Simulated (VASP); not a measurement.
Input of a VASP 6.6.1 run:

File POSCAR:

```
ZrVB
1.0
    3.4816720000      0.0000000000      0.0000000000
    0.0000000000      3.4816720000      0.0000000000
    0.0000000000      0.0000000000      6.7956200000
V Zr B
2 2 2
Direct
    0.0000000000      0.0000000000      0.0000000000
    0.5000000000      0.5000000000      0.0000000000
    0.5000000000      0.0000000000      0.6400000000
    0.0000000000      0.5000000000      0.3600000000
    0.5000000000      0.0000000000      0.2550000000
    0.0000000000      0.5000000000      0.7450000000
```

INCAR.step1

```
SYSTEM = ZrVB
  PREC = Accurate
  ENCUT = 550
  ISMEAR = -1
  SIGMA = 0.1
  LREAL = .False.
  LASPH = .True.
  NELM = 120
  NBANDS = 37
  GGA = PE
  ALGO = Normal
  EDIFF = 1E-5
  LWAVE = .True.
  LCHARG = .False.
  GGA_COMPAT = .False.
```

INCAR.step2

```
SYSTEM = ZrVB
  PREC = Accurate
  ENCUT = 550
  EDIFF = 1E-6
  ISMEAR = -1
  SIGMA = 0.1
  LREAL = .False.
  LASPH = .True.
  NELM = 120
  ALGO = Normal
  ISIF = 2
  LWAVE = .False.
  LCHARG = .False.
  METAGGA = R2SCAN
  LMIXTAU = .True.
  NBANDS = 37
  ISTART = 1
  GGA_COMPAT = .False.
```

KPOINTS

```
regular mesh
0
Gamma
  10 10 5
  0 0 0
```

Potentials or basis: VASP PAW PBE potentials, release 64 (V_sv, Zr_sv, B).

The run is started by

```console
$ cat potpaw_PBE.64/V_sv/POTCAR potpaw_PBE.64/Zr_sv/POTCAR potpaw_PBE.64/B/POTCAR > POTCAR
$ cp INCAR.step1 INCAR
$ mpirun -np 1 vasp_std > vasp.out
$ cp INCAR.step2 INCAR
$ mpirun -np 1 vasp_std > vasp.out
```

Q: Estimate the pressure.

A: -2.4 GPa.

Q: Predict the largest force.

A: 0.894 eV/Å.

Q: What does it give for the band gap on the k mesh?

A: Zero (bands 28 and 29 overlap by 1.25 eV).

Forces in eV/Å, atoms in the order of the input:
```
V    0.000  0.000  0.000
V    0.000  0.000  0.000
Zr   0.000  0.000  0.894
Zr   0.000  0.000 -0.894
B    0.000  0.000 -0.894
B    0.000  0.000  0.894
```

Caveat: the PAW data sets were made with another functional, which shifts forces and pressure a little.

The r2SCAN single point behind this (6 atoms in its input) took 13 min of wall time on one MPI rank of virtual AMD Turin. The host was shared, so the time is rough.
